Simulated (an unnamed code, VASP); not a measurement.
## TeW: VASP beside the unnamed code

INCAR

```
SYSTEM = TeW
PREC = Accurate ; ENCUT = 500
EDIFF = 1E-7 ; ISMEAR = 0
SIGMA = 0.2 ; LREAL = .FALSE.
LASPH = .TRUE. ; NELM = 120
ALGO = Normal ; ISIF = 3
LWAVE = .FALSE. ; LCHARG = .FALSE.
GGA = PE ; IBRION = 2
NSW = 36 ; EDIFFG = -0.08
GGA_COMPAT = .FALSE. ; NELMIN = 4
```

Contents of KPOINTS:

```
Automatic mesh
0
G
  6 6 6
  0 0 0
```

POSCAR

```
TeW
1.0
    0.0000000000      2.7703658900      2.7703658900
    2.7703658900      0.0000000000      2.7703658900
    2.7703658900      2.7703658900      0.0000000000
Te W
1 1
Direct
    0.5000000000      0.5000000000      0.5000000000
    0.0000000000      0.0000000000      0.0000000000
```

Input for the unnamed code:

```yaml
crystal:
  lattice:
    - [0.0, 2.77036589, 2.77036589]
    - [2.77036589, 0.0, 2.77036589]
    - [2.77036589, 2.77036589, 0.0]
  atoms:
    - { symbol: Te, position: [0.5, 0.5, 0.5] }
    - { symbol: W, position: [0.0, 0.0, 0.0] }
basis:
  ecutwfc: 420
kpoints:
  mp_grid: { grid: [6, 6, 6] }
hamiltonian:
  xc: pbe
scf:
  occupations: { method: gaussian, width: 0.2 }
  lower_state_search: "off"
output:
  forces: true
  stress: true
  eigenvalues: true
relax:
  adjacent_minimum: "off"
  f_tol: 0.08
  max_steps: 16
  cell: { stress_tol: 0.8 }
```

Change from the starting cell: species swapped into the ScS type (Fm-3m, No. 225).

Alike in both runs: task relaxation of cell and atoms; functional PBE; k mesh 6 × 6 × 6; occupations gaussian, width 0.2 eV; no spin polarisation.

|  | VASP | unnamed code |
| --- | --- | --- |
| version | VASP 6.6.1 | unnamed code |
| potentials or method | VASP PAW PBE potentials, release 64 (Te, W_sv) | scalar-relativistic, plane waves, PAW |
| plane-wave cutoff (eV) | 500 | 420 |
| valence electrons in the cell | 20 | 30 |

VASP gave:

| Property | Result |
| --- | --- |
| gap on the k mesh at the Fermi level, each at its own relaxed structure (eV) | none |
| relaxed volume (Å³/atom) | 21.93 |
| relaxed length of the cell vector where the two differ most in proportion (Å) | 3.958 |

Question: What did the unnamed code give for the same quantities?

Answer: gap on the k mesh at the Fermi level, each at its own relaxed structure (eV): none; relaxed volume (Å³/atom): 22.00; relaxed length of the cell vector where the two differ most in proportion (Å): 3.963.

A gap of «none» marks a metal or a gap that the smearing closes. VASP's potentials hold 20 valence electrons a cell and the unnamed code's 30, so a difference there can come from the potentials and not from the codes.

Spin-orbit coupling is off throughout.

Run times:

- unnamed code: 2.8 s of wall time on 1 thread of an Intel Xeon 6975P-C (Granite Rapids), started by `dft run input.yaml --threads 1 --pin off --max-ram 2560MiB --backend cpu --events-out ev --progress --plain --runs-dir out`.

Each time is that of a single run on a host shared with other jobs, which can slow it. The unnamed code's time covers its whole relaxation, of 4 steps. The unnamed code was a development build. These times show the scale of the cost.
